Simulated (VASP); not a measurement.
# ZnO (P6_3mc) in VASP: single point with PBE

Aim: the single point of ZnO with PBE.

Everything below comes from runs of VASP 6.6.1. Logs are shortened: lines on timing, memory, paths and dates and some standing lists are left out, and cuts for length are marked.

## Step 1: The cell of the first run

It takes space group P6_3mc (No. 186, hexagonal). The conventional cell has a = 3.279 Å, b = 3.279 Å, c = 5.294 Å, α = 90.00°, β = 90.00°, γ = 120.00°. Within 2.6 Å of Zn (site symmetry 3m) lie 4 O at 2.00 to 2.01 Å. O (site symmetry 3m) has 4 Zn at 2.00 to 2.01 Å within 2.6 Å.

## Step 2: Single point, PBE

Input file INCAR:

```
PREC     = Accurate       # precision mode
ENCUT    = 600            # plane-wave cutoff, eV
EDIFF    = 1E-6           # SCF threshold, eV
ISMEAR   = 0              # smearing method
SIGMA    = 0.02           # smearing width, eV
LREAL    = False          # projectors in reciprocal space
LASPH    = True           # aspherical terms in the spheres
NELM     = 120            # most SCF steps
ALGO     = Normal         # electronic algorithm
ISIF     = 2              # what is computed and relaxed
LWAVE    = False          # write WAVECAR
LCHARG   = True           # write CHGCAR
GGA      = PE             # functional
LELF     = True           # ELF
LVHAR    = True         
NBANDS   = 26             # bands
GGA_COMPAT= False
```

Input file KPOINTS:

```
Automatic mesh
0
Gamma
  9 9 6
```

Input file POSCAR:

```
ZnO
1.0
    3.2794862621      0.0000000000      0.0000000000
   -1.6397431311      2.8401184144      0.0000000000
    0.0000000000      0.0000000000      5.2936244025
Zn O
2 2
Direct
    0.3333333333      0.6666666667      0.0014602445
    0.6666666667      0.3333333333      0.5014602445
    0.3333333333      0.6666666667      0.3805397555
    0.6666666667      0.3333333333      0.8805397555
```

Potentials or basis: VASP PAW PBE potentials, release 64 (Zn, O).

Launch:

```
cat potpaw_PBE.64/Zn/POTCAR potpaw_PBE.64/O/POTCAR > POTCAR
mpirun -np 1 vasp_std > vasp.out
```

OUTCAR:

```text
PREC = Accurate
   ENCUT = 600
   EDIFF = 1E-6
   ISMEAR = 0
   LREAL = False
   LASPH = True
   NELM = 120
   ISIF = 2
   GGA = PE

 ion  position               nearest neighbor table
   1  0.333  0.667  0.001-   4 2.00   4 2.00   4 2.00   3 2.01
   2  0.667  0.333  0.501-   3 2.00   3 2.00   3 2.00   4 2.01
   3  0.333  0.667  0.381-   2 2.00   2 2.00   2 2.00   1 2.01
   4  0.667  0.333  0.881-   1 2.00   1 2.00   1 2.00   2 2.01

  LATTYP: Found a hexagonal cell.
 ALAT       =     3.2794862621
 C/A-ratio  =     1.6141627009

  Lattice vectors:

 A1 = (   3.2794862621,   0.0000000000,   0.0000000000)
 A2 = (  -1.6397431311,   2.8401184144,   0.0000000000)
 A3 = (   0.0000000000,   0.0000000000,   5.2936244025)

Analysis of symmetry for initial positions (statically):
=====================================================================
 Subroutine PRICEL returns:
 Original cell was already a primitive cell.

 Routine SETGRP: Setting up the symmetry group for a
 hexagonal supercell.

 Subroutine GETGRP returns: Found 12 space group operations
 (whereof  6 operations were pure point group operations)
 out of a pool of 24 trial point group operations.

The static configuration has the point symmetry C_3v.
 The point group associated with its full space group is C_6v.

Analysis of symmetry for dynamics (positions and initial velocities):
=====================================================================
 Subroutine PRICEL returns:
 Original cell was already a primitive cell.

 Routine SETGRP: Setting up the symmetry group for a
 hexagonal supercell.

 Subroutine GETGRP returns: Found 12 space group operations
 (whereof  6 operations were pure point group operations)
 out of a pool of 24 trial point group operations.

The dynamic configuration has the point symmetry C_3v.
 The point group associated with its full space group is C_6v.

 Subroutine INISYM returns: Found 12 space group operations
 (whereof  6 operations are pure point group operations),
 and found     1 'primitive' translations

----------------------------------------------------------------------------------------

                                     Primitive cell

  volume of cell :      49.3055

  direct lattice vectors                    reciprocal lattice vectors
     3.279486262  0.000000000  0.000000000     0.304925809  0.176048998  0.000000000
    -1.639743131  2.840118414  0.000000000     0.000000000  0.352097995  0.000000000
     0.000000000  0.000000000  5.293624402     0.000000000  0.000000000  0.188906489

  length of vectors
     3.279486262  3.279486262  5.293624402     0.352097995  0.352097995  0.188906489

  position of ions in fractional coordinates (direct lattice)
     0.333333333  0.666666667  0.001460245
     0.666666667  0.333333333  0.501460245
     0.333333333  0.666666667  0.380539756
     0.666666667  0.333333333  0.880539756

  ion indices of the primitive-cell ions
   primitive index   ion index
                 1           1
                 2           2
                 3           3
                 4           4

----------------------------------------------------------------------------------------

 KPOINTS: Automatic mesh

Automatic generation of k-mesh.
 Grid dimensions read from file:
 generate k-points for:    9    9    6

 Generating k-lattice:

  Cartesian coordinates                     Fractional coordinates (reciprocal lattice)
     0.033880645  0.019561000  0.000000000     0.111111111 -0.000000000  0.000000000
     0.000000000  0.039121999  0.000000000     0.000000000  0.111111111  0.000000000
     0.000000000  0.000000000  0.031484415     0.000000000  0.000000000  0.166666667

  Length of vectors
     0.039121999  0.039121999  0.031484415

  Shift w.r.t. Gamma in fractional coordinates (k-lattice)
     0.000000000  0.000000000  0.000000000

 Subroutine IBZKPT returns following result:
 ===========================================

 Found     48 irreducible k-points:

 Following reciprocal coordinates:
            Coordinates               Weight
  0.000000  0.000000  0.000000      1.000000
  0.111111 -0.000000  0.000000      6.000000
  0.222222  0.000000  0.000000      6.000000
  0.333333  0.000000  0.000000      6.000000
  0.444444  0.000000  0.000000      6.000000
  0.111111  0.111111  0.000000      6.000000
[... 16 lines left out ...]
  0.333333  0.222222  0.166667     24.000000
  0.333333  0.333333  0.166667      4.000000
 [... further k-points ...]
   k-points           NKPTS =     48   k-points in BZ     NKDIM =     48   number of bands    NBANDS=     26
   number of dos      NEDOS =    301   number of ions     NIONS =      4
   total plane-waves  NPLWV =  32928
   dimension x,y,z NGX =    28 NGY =   28 NGZ =   42
   dimension x,y,z NGXF=    56 NGYF=   56 NGZF=   84
   ions per type =               2   2
   NGX,Y,Z   is equivalent  to a cutoff of  14.19, 14.19, 13.19 a.u.
   NGXF,Y,Z  is equivalent  to a cutoff of  28.39, 28.39, 26.38 a.u.
 SYSTEM =  unknown system
   PREC   = accura    normal or accurate (medium, high low for compatibility)
   ISTART =      0    job   : 0-new  1-cont  2-samecut
   ICHARG =      2    charge: 1-file 2-atom 10-const
   ISPIN  =      1    spin polarized calculation?
   LNONCOLLINEAR =      F non collinear calculations
   LSORBIT =      F    spin-orbit coupling
   LASPH  =      T    aspherical Exc in radial PAW
   ENCUT  =  600.0 eV  44.10 Ry    6.64 a.u.   6.55  6.55 10.57*2*pi/ulx,y,z
   NELM   =    120;   NELMIN=  2; NELMDL= -5     # of ELM steps
   EDIFF  = 0.1E-05   stopping-criterion for ELM
   LREAL  =      F    real-space projection
   EDIFFG = 0.1E-04   stopping-criterion for IOM
   NSW    =      0    number of steps for IOM
   IBRION =     -1    ionic relax: 0-MD 1-quasi-New 2-CG
   NFREE  =      0    steps in history (QN), initial steepest desc. (CG)
   ISIF   =      2    stress and relaxation
   ISYM   =      2    0-nonsym 1-usesym 2-fastsym
   POTIM  = 0.5000    time-step for ionic-motion
   TEBEG  =    0.0;   TEEND  =   0.0 temperature during run
   PSTRESS=    0.0 pullay stress
   NELECT =      36.0000    total number of electrons
   NUPDOWN=      -1.0000    fix difference up-down
   EMIN   =  10.00;   EMAX   =-10.00  energy-range for DOS
   EFERMI =   0.00;   METHOD = LEGACY
   ISMEAR =     0;   SIGMA  =   0.02  broadening in eV -4-tet -1-fermi 0-gaus
   EFERMI_NEDOS =   21; number of points for ismear=-14 and -15
   IALGO  =     38    algorithm
   IMIX   =      4    mixing-type and parameters
     AMIX     =   0.40;   BMIX     =  1.00
     AMIX_MAG =   1.60;   BMIX_MAG =  1.00
  volume/ion in A,a.u.               =      12.33        83.18
  Fermi-wavevector in a.u.,A,eV,Ry     =   1.474157  2.785754 29.567367  2.173140
  Thomas-Fermi vector in A             =   2.588963
   LORBIT       =      0    0 simple, 1 ext, 2 COOP (PROOUT), +10 PAW based schemes
   GGA     = PE    functional components
   LHFCALC =     F    Hartree Fock is set to
   AEXX    =    0.0000 exact exchange contribution
   IVDW    =     0    specifies the selected vdW correction
   LEPSILON=     F    determine dielectric tensor
   LRPA    =     F    only Hartree local field effects (RPA)
 non-spin polarized calculation
 Gauss-broadening in eV      SIGMA  =   0.02
  energy-cutoff  :      600.00
  volume of cell :       49.31
 maximum number of plane-waves:      1677
 NGX is ok and might be reduce to    28

 number of electron      36.0000012 magnetization

 Free energy of the ion-electron system (eV)
  ---------------------------------------------------
  ext. energy  EPLUGINS =         0.00000000
  ---------------------------------------------------
  free energy    TOTEN  =       -17.86450982 eV

  energy without entropy =      -17.86450982  energy(sigma->0) =      -17.86450982

 E-fermi :   1.0087     XC(G=0): -10.7248

 val. band max:        0.8931850702   @ k =   0.0000   0.0000   0.0000
 cond. band min:       1.6216439128   @ k =   0.0000   0.0000   0.0000
 fundamental gap:      0.7284588426
 Fermi energy:         1.0087378894

 k-point     1 :       0.0000    0.0000    0.0000
  band No.  band energies     occupation
      1     -16.9244      2.00000
      2     -16.2575      2.00000
      3      -4.6433      2.00000
      4      -4.6433      2.00000
      5      -4.6039      2.00000
      6      -4.4887      2.00000
[... 18 lines left out ...]
     25      14.8257      0.00000
     26      14.8257      0.00000

 k-point     2 :       0.1111   -0.0000    0.0000
  band No.  band energies     occupation
      1     -16.8615      2.00000
      2     -16.2295      2.00000
      3      -4.7103      2.00000
      4      -4.6065      2.00000
      5      -4.5655      2.00000
      6      -4.4718      2.00000
[... 18 lines left out ...]
     25      14.7995      0.00000
     26      14.9550      0.00000

 k-point     3 :       0.2222    0.0000    0.0000
  band No.  band energies     occupation
      1     -16.6939      2.00000
      2     -16.1625      2.00000
      3      -4.8393      2.00000
      4      -4.5447      2.00000
      5      -4.5206      2.00000
      6      -4.4107      2.00000
[... 18 lines left out ...]
     25      14.2235      0.00000
     26      14.9222      0.00000

 k-point     4 :       0.3333    0.0000    0.0000
  band No.  band energies     occupation
      1     -16.4815      2.00000
      2     -16.0999      2.00000
      3      -4.9041      2.00000
      4      -4.5751      2.00000
      5      -4.4430      2.00000
      6      -4.2411      2.00000
[... 18 lines left out ...]
     25      14.1093      0.00000
     26      14.7480      0.00000

 k-point     5 :       0.4444    0.0000    0.0000
  band No.  band energies     occupation
      1     -16.3152      2.00000
      2     -16.0818      2.00000
      3      -4.8546      2.00000
      4      -4.6084      2.00000
      5      -4.4071      2.00000
      6      -4.0557      2.00000
[... 18 lines left out ...]
     25      13.9453      0.00000
     26      14.8479      0.00000

 k-point     6 :       0.1111    0.1111    0.0000
  band No.  band energies     occupation
      1     -16.7461      2.00000
      2     -16.1820      2.00000
      3      -4.7776      2.00000
      4      -4.5964      2.00000
      5      -4.5095      2.00000
      6      -4.4617      2.00000
[... 427 lines left out ...]
 k-point    21 :       0.4444    0.1111    0.1667
  band No.  band energies     occupation
      1     -16.2510      2.00000
      2     -16.0942      2.00000
      3      -4.8204      2.00000
      4      -4.6094      2.00000
      5      -4.4024      2.00000
      6      -4.0884      2.00000
[... 18 lines left out ...]
     25      13.5821      0.00000
     26      14.5462      0.00000

 k-point    22 :       0.2222    0.2222    0.1667
  band No.  band energies     occupation
      1     -16.3576      2.00000
      2     -16.1000      2.00000
      3      -4.7328      2.00000
      4      -4.6758      2.00000
      5      -4.3565      2.00000
      6      -4.2975      2.00000
[... 18 lines left out ...]
     25      12.6495      0.00000
     26      15.8267      0.00000

 k-point    23 :       0.3333    0.2222    0.1667
  band No.  band energies     occupation
      1     -16.2214      2.00000
      2     -16.0944      2.00000
      3      -4.6981      2.00000
      4      -4.4968      2.00000
      5      -4.3497      2.00000
      6      -4.1747      2.00000
[... 18 lines left out ...]
     25      13.4140      0.00000
     26      14.8299      0.00000

 k-point    24 :       0.3333    0.3333    0.1667
  band No.  band energies     occupation
      1     -16.1337      2.00000
      2     -16.1337      2.00000
      3      -4.6479      2.00000
      4      -4.3774      2.00000
      5      -4.3774      2.00000
      6      -4.0372      2.00000
[... 18 lines left out ...]
     25      14.1742      0.00000
     26      14.9424      0.00000

 [... further k-points ...]
[... 5 lines left out ...]
  --------------------------------------------------------------------------------------
  -------------------------------------------------------------------------------------
  Total        0.2256825      0.2256825      0.2176935     -0.0000000      0.0000000      0.0000000
  in kB        7.3335297      7.3335297      7.0739293     -0.0000000      0.0000000      0.0000000
  external PRESSURE =       7.2469962 kB  Pullay stress =       0.0000000 kB

 VOLUME and BASIS-vectors are now :
 -----------------------------------------------------------------------------
  energy-cutoff  :      600.00
  volume of cell :       49.31
      direct lattice vectors                 reciprocal lattice vectors
     3.279486262  0.000000000  0.000000000     0.304925809  0.176048998  0.000000000
    -1.639743131  2.840118414  0.000000000     0.000000000  0.352097995  0.000000000
     0.000000000  0.000000000  5.293624402     0.000000000  0.000000000  0.188906489

 POSITION                                       TOTAL-FORCE (eV/Angst)
 -----------------------------------------------------------------------------------
     -0.00000      1.89341      0.00773         0.000000     -0.000000      0.000905
      1.63974      0.94671      2.65454        -0.000000      0.000000      0.000905
     -0.00000      1.89341      2.01443        -0.000000      0.000000     -0.000905
      1.63974      0.94671      4.66125         0.000000     -0.000000     -0.000905
 -----------------------------------------------------------------------------------
    total drift:                               -0.000000      0.000000     -0.001126

  FREE ENERGIE OF THE ION-ELECTRON SYSTEM (eV)
  ---------------------------------------------------
  free  energy   TOTEN  =       -17.8645098213 eV

  energy  without entropy=      -17.8645098213  energy(sigma->0) =      -17.86450982
```

Wall time 46 s (1 thread of Intel Xeon 8481C, shared host); peak memory 0.2 GiB.

Results:

```yaml
Free_energy: -17.8645 eV
Pressure: 0.7 GPa
Band_gap_on_the_k_mesh: 0.73 eV
```

Levels at points of the mesh, in eV from the valence-band top:
```
           k point  band 15  band 16  band 17  band 18  band 19  band 20  band 21  band 22
(0.00, 0.00, 0.00)    -0.75    -0.08     0.00     0.00     0.73     5.09     8.07    12.73
(0.00, 0.00, 0.50)    -0.37    -0.37    -0.37    -0.37     3.36     3.36     9.91     9.91
```

Caveat: semilocal functionals underestimate gaps, and a narrow one can read as zero.
